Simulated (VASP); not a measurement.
A run of VASP 6.6.1 is set up as follows.

INCAR

```
SYSTEM = GaAs
  PREC = Accurate
  ENCUT = 500
  EDIFF = 1E-8
  ISMEAR = 0
  SIGMA = 0.01
  LREAL = .False.
  LASPH = .True.
  NELM = 120
  ALGO = Normal
  ISIF = 3
  LWAVE = .False.
  LCHARG = .False.
  GGA = B5
  ALDAX = 1.0
  AGGAX = 1.0
  AGGAC = 1.0
  ALDAC = 0.0
  IBRION = 6
  NFREE = 2
  POTIM = 0.015
  NSW = 1
  GGA_COMPAT = .False.
```

Contents of KPOINTS:

```
Automatic mesh
0
Gamma
  5 5 5
  0 0 0
```

File POSCAR:

```
GaAs
1.0
    0.0000000000      2.8268500000      2.8268500000
    2.8268500000      0.0000000000      2.8268500000
    2.8268500000      2.8268500000      0.0000000000
As Ga
1 1
Direct
    0.7500000000      0.7500000000      0.7500000000
    0.0000000000      0.0000000000      0.0000000000
```

Potentials or basis: VASP PAW PBE potentials, release 64 (As, Ga_d).

Run with:

```bash
$ cat potpaw_PBE.64/As/POTCAR potpaw_PBE.64/Ga_d/POTCAR > POTCAR
$ mpirun -np 1 vasp_std > vasp.out
```

Task: Predict the elastic constants C11, C12, C44.

Result: 123, 63, 56 GPa.

Task: Predict the Voigt bulk modulus.

Result: 83 GPa.

Task: Predict the highest phonon frequency at Γ, LO-TO splitting left out.

Result: 273 cm⁻¹.

Clamped-ion elastic tensor (GPa):
```
123  63  63   0   0   0
 63 123  63   0   0   0
 63  63 123   0   0   0
  0   0   0  79   0   0
  0   0   0   0  79   0
  0   0   0   0   0  79
```

Pressure term: the cell is under a pressure of 7.2 GPa, the mean of the first three numbers on the first "in kB" line of OUTCAR. VASP's IBRION = 6 tables leave the pressure out of the nine constants of the upper-left block (C11, C12, …, C33). This is a convention, and it matters only for a stressed cell: the moduli and the test of stability need the slopes of stress against strain, which include it. So 7.2 GPa was added to those nine, and the others, such as C44, are unchanged. That makes C11 123 GPa in place of 116, and the Voigt bulk modulus 83 GPa in place of 76.

Caveat: the k points lie up to 0.38 Å⁻¹ apart; the cell is under stress, which shifts elastic constants; the PAW data sets were made with another functional, which shifts forces and pressure a little.

Run time: the BLYP elastic-constant run behind this (2 atoms in its input) took 7.3 min of wall time on one MPI rank of Intel Xeon Platinum 8259CL (Skylake/Cascade Lake). The host was shared, so the time is rough.
